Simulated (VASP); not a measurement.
# FeGe2 (I4/mcm) in VASP: further runs

The runs below take FeGe2 through single point, with PBEsol.

Program: VASP 6.6.1. These are calculated values, not measurements. Logs are shortened: lines on timing, memory, paths and dates and some standing lists are left out, and cuts for length are marked.

## 1. The cell of the first run

It takes space group I4/mcm (No. 140, tetragonal). Conventional cell: a = 5.683 Å, b = 5.683 Å, c = 4.789 Å, α = 90.00°, β = 90.00°, γ = 90.00°. Within 3.2 Å of Fe (site symmetry 422) lie 2 Fe at 2.39 Å and 8 Ge at 2.46 Å. Ge (site symmetry m2m) has 4 Fe at 2.46 Å and 11 Ge at 2.52 to 3.03 Å within 3.2 Å.

## 2. Single point, PBEsol, collinear spin, ferromagnetic start (12.89 Å³/atom)

INCAR reads:

```
ALGO     = Normal         # electronic algorithm
EDIFF    = 1E-6           # SCF threshold, eV
ENCUT    = 520            # plane-wave cutoff, eV
GGA      = PS             # functional
ISIF     = 2              # what is computed and relaxed
ISMEAR   = 0              # smearing method
ISPIN    = 2              # spin polarisation
KPAR     = 4            
LASPH    = T              # aspherical terms in the spheres
LCHARG   = T              # write CHGCAR
LMAXMIX  = 4              # l up to which the mixer works
LORBIT   = 11             # projections on sites
LREAL    = F              # projectors in reciprocal space
LVHAR    = T            
LWAVE    = F              # write WAVECAR
MAGMOM   = 1.28 1.28 0 0 0 0 # initial moments
NBANDS   = 49             # bands
NELM     = 150            # most SCF steps
PREC     = Accurate       # precision mode
SIGMA    = 0.1            # smearing width, eV
```

KPOINTS reads:

```
k-points
0
Gamma
  10 10 10
```

POSCAR reads:

```
FeGe2
1.0
   -2.8415453795      2.8415453795      2.3946612213
    2.8415453795     -2.8415453795      2.3946612213
    2.8415453795      2.8415453795     -2.3946612213
Fe Ge
2 4
Direct
    0.7500000000      0.7500000000      0.0000000000
    0.2500000000      0.2500000000      0.0000000000
    0.1566207002      0.6566207002      0.8132414004
    0.3433792998      0.1566207002      0.5000000000
    0.6566207002      0.8433792998      0.5000000000
    0.8433792998      0.3433792998      0.1867585996
```

Potentials or basis: VASP PAW PBE potentials, release 64 (Fe, Ge_d).

Started as:

```sh
cat potpaw_PBE.64/Fe/POTCAR potpaw_PBE.64/Ge_d/POTCAR > POTCAR
mpirun -np 4 vasp_std > vasp.out
```

OUTCAR:

```text
EDIFF = 1E-6
   ENCUT = 520
   GGA = PS
   ISIF = 2
   ISMEAR = 0
   ISPIN = 2
   LASPH = T
   LORBIT = 11
   LREAL = F
   NELM = 150
   PREC = Accurate

 ion  position               nearest neighbor table
   1  0.750  0.750  0.000-   2 2.39   2 2.39   4 2.46   5 2.46   5 2.46   4 2.46   3 2.46   6 2.46
                             3 2.46   6 2.46
   2  0.250  0.250  0.000-   1 2.39   1 2.39   6 2.46   4 2.46   4 2.46   3 2.46   5 2.46   5 2.46
                             3 2.46   6 2.46
   3  0.157  0.657  0.813-   1 2.46   2 2.46   1 2.46   2 2.46   6 2.52   6 2.83   6 2.83
   4  0.343  0.157  0.500-   1 2.46   2 2.46   2 2.46   1 2.46   5 2.52   5 2.83   5 2.83
   5  0.657  0.843  0.500-   2 2.46   1 2.46   1 2.46   2 2.46   4 2.52   4 2.83   4 2.83
   6  0.843  0.343  0.187-   1 2.46   2 2.46   1 2.46   2 2.46   3 2.52   3 2.83   3 2.83

  LATTYP: Found a body centered tetragonal cell.
 ALAT       =     5.6830907590
 C/A-ratio  =     0.8427320002

  Lattice vectors:

 A1 = (  -2.8415453795,   2.8415453795,   2.3946612213)
 A2 = (   2.8415453795,  -2.8415453795,   2.3946612213)
 A3 = (   2.8415453795,   2.8415453795,  -2.3946612213)

Analysis of symmetry for initial positions (statically):
=====================================================================
 Subroutine PRICEL returns:
 Original cell was already a primitive cell.

 Routine SETGRP: Setting up the symmetry group for a
 body centered tetragonal supercell.

 Subroutine GETGRP returns: Found 16 space group operations
 (whereof  8 operations were pure point group operations)
 out of a pool of 16 trial point group operations.

The static configuration has the point symmetry C_4h.
 The point group associated with its full space group is D_4h.

Analysis of symmetry for dynamics (positions and initial velocities):
=====================================================================
 Subroutine PRICEL returns:
 Original cell was already a primitive cell.

 Routine SETGRP: Setting up the symmetry group for a
 body centered tetragonal supercell.

 Subroutine GETGRP returns: Found 16 space group operations
 (whereof  8 operations were pure point group operations)
 out of a pool of 16 trial point group operations.

The dynamic configuration has the point symmetry C_4h.
 The point group associated with its full space group is D_4h.

Analysis of structural, dynamic, and magnetic symmetry:
=====================================================================
 Subroutine PRICEL returns:
 Original cell was already a primitive cell.

 Routine SETGRP: Setting up the symmetry group for a
 body centered tetragonal supercell.

 Subroutine GETGRP returns: Found 16 space group operations
 (whereof  8 operations were pure point group operations)
 out of a pool of 16 trial point group operations.

The overall configuration has the point symmetry C_4h.
 The point group associated with its full space group is D_4h.

 Subroutine INISYM returns: Found 16 space group operations
 (whereof  8 operations are pure point group operations),
 and found     1 'primitive' translations

----------------------------------------------------------------------------------------

                                     Primitive cell

  volume of cell :      77.3416

  direct lattice vectors                    reciprocal lattice vectors
    -2.841545379  2.841545379  2.394661221     0.000000000  0.175960589  0.208797802
     2.841545379 -2.841545379  2.394661221     0.175960589  0.000000000  0.208797802
     2.841545379  2.841545379 -2.394661221     0.175960589  0.175960589  0.000000000

  length of vectors
     4.677944276  4.677944276  4.677944276     0.273054301  0.273054301  0.248845852

  position of ions in fractional coordinates (direct lattice)
     0.750000000  0.750000000  0.000000000
     0.250000000  0.250000000  0.000000000
     0.156620700  0.656620700  0.813241400
     0.343379300  0.156620700  0.500000000
     0.656620700  0.843379300  0.500000000
     0.843379300  0.343379300  0.186758600

  ion indices of the primitive-cell ions
   primitive index   ion index
                 1           1
                 2           2
                 3           3
                 4           4
                 5           5
                 6           6

----------------------------------------------------------------------------------------
[... 54 lines left out ...]
   total plane-waves  NPLWV =  46656
   dimension x,y,z NGX =    36 NGY =   36 NGZ =   36
   dimension x,y,z NGXF=    72 NGYF=   72 NGZF=   72
   ions per type =               2   4
   NGX,Y,Z   is equivalent  to a cutoff of  12.79, 12.79, 12.79 a.u.
   NGXF,Y,Z  is equivalent  to a cutoff of  25.59, 25.59, 25.59 a.u.
 SYSTEM =  unknown system
   PREC   = accura    normal or accurate (medium, high low for compatibility)
   ISTART =      0    job   : 0-new  1-cont  2-samecut
   ICHARG =      2    charge: 1-file 2-atom 10-const
   ISPIN  =      2    spin polarized calculation?
   LNONCOLLINEAR =      F non collinear calculations
   LSORBIT =      F    spin-orbit coupling
   LASPH  =      T    aspherical Exc in radial PAW
   ENCUT  =  520.0 eV  38.22 Ry    6.18 a.u.   8.70  8.70  8.70*2*pi/ulx,y,z
   NELM   =    150;   NELMIN=  2; NELMDL= -5     # of ELM steps
   EDIFF  = 0.1E-05   stopping-criterion for ELM
   LREAL  =      F    real-space projection
   EDIFFG = 0.1E-04   stopping-criterion for IOM
   NSW    =      0    number of steps for IOM
   IBRION =     -1    ionic relax: 0-MD 1-quasi-New 2-CG
   NFREE  =      0    steps in history (QN), initial steepest desc. (CG)
   ISIF   =      2    stress and relaxation
   ISYM   =      2    0-nonsym 1-usesym 2-fastsym
   POTIM  = 0.5000    time-step for ionic-motion
   TEBEG  =    0.0;   TEEND  =   0.0 temperature during run
   PSTRESS=    0.0 pullay stress
   NELECT =      72.0000    total number of electrons
   NUPDOWN=      -1.0000    fix difference up-down
   EMIN   =  10.00;   EMAX   =-10.00  energy-range for DOS
   EFERMI =   0.00;   METHOD = LEGACY
   ISMEAR =     0;   SIGMA  =   0.10  broadening in eV -4-tet -1-fermi 0-gaus
   EFERMI_NEDOS =   21; number of points for ismear=-14 and -15
   IALGO  =     38    algorithm
   IMIX   =      4    mixing-type and parameters
     AMIX     =   0.40;   BMIX     =  1.00
     AMIX_MAG =   1.60;   BMIX_MAG =  1.00
  volume/ion in A,a.u.               =      12.89        86.99
  Fermi-wavevector in a.u.,A,eV,Ry     =   1.598507  3.020740 34.765947  2.555225
  Thomas-Fermi vector in A             =   2.695946
   LORBIT       =     11    0 simple, 1 ext, 2 COOP (PROOUT), +10 PAW based schemes
   GGA     = PS    functional components
   LHFCALC =     F    Hartree Fock is set to
   AEXX    =    0.0000 exact exchange contribution
   IVDW    =     0    specifies the selected vdW correction
   LEPSILON=     F    determine dielectric tensor
   LRPA    =     F    only Hartree local field effects (RPA)
 spin polarized calculation
 Gauss-broadening in eV      SIGMA  =   0.10
  energy-cutoff  :      520.00
  volume of cell :       77.34
 maximum number of plane-waves:      2105
   NGX = 17   NGY = 17   NGZ = 17

 number of electron      71.9999996 magnetization       1.8832176

 Free energy of the ion-electron system (eV)
  ---------------------------------------------------
  ext. energy  EPLUGINS =         0.00000000
  ---------------------------------------------------
  free energy    TOTEN  =       -38.39657275 eV

  energy without entropy =      -38.38250857  energy(sigma->0) =      -38.38954066

 E-fermi :   9.1007     XC(G=0): -13.1663

 val. band max:        9.0991020048   @ k =  -0.3000  -0.4000   0.2000
 cond. band min:       9.1025169491   @ k =   0.2000   0.1000   0.1000
 fundamental gap:      0.0034149442
 Fermi energy:         9.1007376661

 spin component 1

 k-point     1 :       0.0000    0.0000    0.0000
  band No.  band energies     occupation
      1     -15.6204      1.00000
      2     -15.5995      1.00000
      3     -15.5941      1.00000
      4     -15.5885      1.00000
      5     -15.5696      1.00000
      6     -15.5696      1.00000
[... 1213 lines left out ...]
     47      16.9346      0.00000
     48      17.0403      0.00000

 [... further k-points ...]

 spin component 2

 k-point     1 :       0.0000    0.0000    0.0000
  band No.  band energies     occupation
      1     -15.6262      1.00000
      2     -15.6060      1.00000
      3     -15.5994      1.00000
      4     -15.5937      1.00000
      5     -15.5780      1.00000
      6     -15.5780      1.00000
[... 1213 lines left out ...]
     47      17.0244      0.00000
     48      17.1253      0.00000

 [... further k-points ...]

 [bands above 48 left out]

------------------------ aborting loop because EDIFF is reached ----------------------------------------

  FORCE on cell =-STRESS in cart. coord.  units (eV):
  Direction    XX          YY          ZZ          XY          YZ          ZX
  --------------------------------------------------------------------------------------
  -------------------------------------------------------------------------------------
  Total        5.3398473      5.3398473      5.3806181      0.0000000      0.0000000      0.0000000
  in kB      110.6180895    110.6180895    111.4626821      0.0000000      0.0000000      0.0000000
  external PRESSURE =     110.8996204 kB  Pullay stress =       0.0000000 kB

 VOLUME and BASIS-vectors are now :
 -----------------------------------------------------------------------------
  energy-cutoff  :      520.00
  volume of cell :       77.34
      direct lattice vectors                 reciprocal lattice vectors
    -2.841545379  2.841545379  2.394661221     0.000000000  0.175960589  0.208797802
     2.841545379 -2.841545379  2.394661221     0.175960589  0.000000000  0.208797802
     2.841545379  2.841545379 -2.394661221     0.175960589  0.175960589  0.000000000

 POSITION                                       TOTAL-FORCE (eV/Angst)
 -----------------------------------------------------------------------------------
      0.00000      0.00000      3.59199        -0.000000     -0.000000     -0.000000
      0.00000      0.00000      1.19733        -0.000000     -0.000000     -0.000000
      3.73164      0.89009     -0.00000        -0.002719     -0.002719     -0.000000
      0.89009      1.95146      0.00000        -0.002719      0.002719     -0.000000
      1.95146      0.89009      2.39466         0.002719     -0.002719     -0.000000
     -0.89009      1.95146      2.39466         0.002719      0.002719      0.000000
 -----------------------------------------------------------------------------------
    total drift:                                0.000000     -0.000000      0.000000

  FREE ENERGIE OF THE ION-ELECTRON SYSTEM (eV)
  ---------------------------------------------------
  free  energy   TOTEN  =       -38.3965727539 eV

  energy  without entropy=      -38.3825085662  energy(sigma->0) =      -38.38954066

 total charge

# of ion       s       p       d       tot
------------------------------------------
    1        0.463   0.621   6.566   7.650
    2        0.463   0.621   6.566   7.650
    3        1.149   1.208  10.104  12.461
    4        1.149   1.208  10.104  12.461
    5        1.149   1.208  10.104  12.461
    6        1.149   1.208  10.104  12.461
--------------------------------------------------
tot          5.523   6.075  53.549  65.147

 magnetization (x)

# of ion       s       p       d       tot
------------------------------------------
    1        0.004   0.007   1.013   1.025
    2        0.004   0.007   1.013   1.025
    3       -0.003  -0.034   0.000  -0.036
    4       -0.003  -0.034   0.000  -0.036
    5       -0.003  -0.034   0.000  -0.036
    6       -0.003  -0.034   0.000  -0.036
--------------------------------------------------
tot         -0.004  -0.120   2.027   1.903
```

Run time: 3.6 min. Hardware: 4 MPI ranks of AMD EPYC 7R43 (Zen 3), shared host; peak memory 0.58 GiB.

What came out:

```yaml
Free_energy: -38.3966 eV
Pressure: 11.1 GPa
Largest_force: 0.004 eV/Å
Net_moment: 1.88 μB per cell
Site_moments: Fe +1.02; Ge -0.04 μB
Valence_electrons_inside_the_program's_atomic_spheres: Fe 7.65; Ge 12.46
```

Forces in eV/Å, atoms in the order of the input:
```
Fe   0.000  0.000  0.000
Fe   0.000  0.000  0.000
Ge  -0.003 -0.003  0.000
Ge  -0.003  0.003  0.000
Ge   0.003 -0.003  0.000
Ge   0.003  0.003  0.000
```

Caveat: the cell stands under pressure; the PAW data sets were made with another functional, which shifts forces and pressure a little.

## 3. Single point, PBEsol, collinear spin, ferromagnetic start (12.07 Å³/atom)

This run uses another cell than the first one, of 12.07 Å³/atom.

INCAR reads:

```
PREC = Accurate ; ENCUT = 520
EDIFF = 1E-6 ; ISMEAR = 0
SIGMA = 0.1 ; LREAL = F
LASPH = T ; NELM = 150
ALGO = Normal ; ISIF = 2
LWAVE = F ; LCHARG = F
ISPIN = 2 ; MAGMOM = 1.28 1.28 0 0 0 0
LORBIT = 11 ; LMAXMIX = 4
GGA = PS ; NBANDS = 49
KPAR = 4
```

KPOINTS reads:

```
Automatic mesh
0
Gamma
  10 10 10
```

POSCAR reads:

```
FeGe2
1.0
   -2.7774527231      2.7774527231      2.3464685715
    2.7774527231     -2.7774527231      2.3464685715
    2.7774527231      2.7774527231     -2.3464685715
Fe Ge
2 4
Direct
    0.7500000000      0.7500000000      0.0000000000
    0.2500000000      0.2500000000      0.0000000000
    0.1565283229      0.6565283229      0.8130566459
    0.3434716771      0.1565283229      0.5000000000
    0.6565283229      0.8434716771      0.5000000000
    0.8434716771      0.3434716771      0.1869433541
```

Potentials or basis: VASP PAW PBE potentials, release 64 (Fe, Ge_d).

Started as:

```sh
cat potpaw_PBE.64/Fe/POTCAR potpaw_PBE.64/Ge_d/POTCAR > POTCAR
mpirun -np 4 vasp_std > vasp.out
```

Run time: 4.2 min. Hardware: 4 MPI ranks of AMD EPYC 7R13 (Zen 3), shared host; peak memory 0.58 GiB.

It converged, with:

| Property | Result |
| --- | --- |
| Free energy | -37.8287 eV |
| Pressure | 26.9 GPa |
| Largest force | 0.010 eV/Å |
| Net moment | 1.74 μB per cell |
| Site moments | Fe +0.93; Ge -0.03 μB |
| Valence electrons inside the program's atomic spheres | Fe 7.84; Ge 12.56 |

Forces on the atoms (eV/Å):
```
Fe   0.000  0.000  0.000
Fe   0.000  0.000  0.000
Ge  -0.007 -0.007  0.000
Ge  -0.007  0.007  0.000
Ge   0.007 -0.007  0.000
Ge   0.007  0.007  0.000
```

Stress tensor (GPa, compression positive):
```
26.82  0.00  0.00
 0.00 26.82  0.00
 0.00  0.00 26.93
```

Levels at points of the mesh, in eV from the Fermi level:
Spin up:
```
           k point  band 35  band 36  band 37  band 38  band 39  band 40
(0.00, 0.00, 0.00)    -1.47    -1.20    -0.83    -0.83     0.71     0.93
(0.50, 0.00, 0.00)    -0.98    -0.98     0.50     0.50     2.74     2.74
(0.50, 0.50, 0.00)    -1.43    -0.97    -0.83     1.47     1.78     2.56
(0.50, 0.50, 0.50)    -0.96     0.46     0.88     1.56     2.96     2.96
```
Spin down:
| k point | band 32 | band 33 | band 34 | band 35 | band 36 | band 37 | band 38 | band 39 |
| --- | --- | --- | --- | --- | --- | --- | --- | --- |
| (0.00, 0.00, 0.00) | -2.57 | -2.23 | -2.07 | -0.75 | -0.69 | 0.41 | 0.41 | 1.19 |
| (0.50, 0.00, 0.00) | -2.13 | -0.95 | -0.95 | -0.12 | -0.12 | 0.92 | 0.92 | 3.00 |
| (0.50, 0.50, 0.00) | -2.28 | -1.52 | -1.37 | -0.76 | 0.23 | 0.41 | 1.93 | 2.39 |
| (0.50, 0.50, 0.50) | -0.88 | -0.77 | 0.25 | 0.25 | 0.49 | 1.50 | 1.59 | 3.01 |

Caveat: the cell stands under pressure; the PAW data sets were made with another functional, which shifts forces and pressure a little.
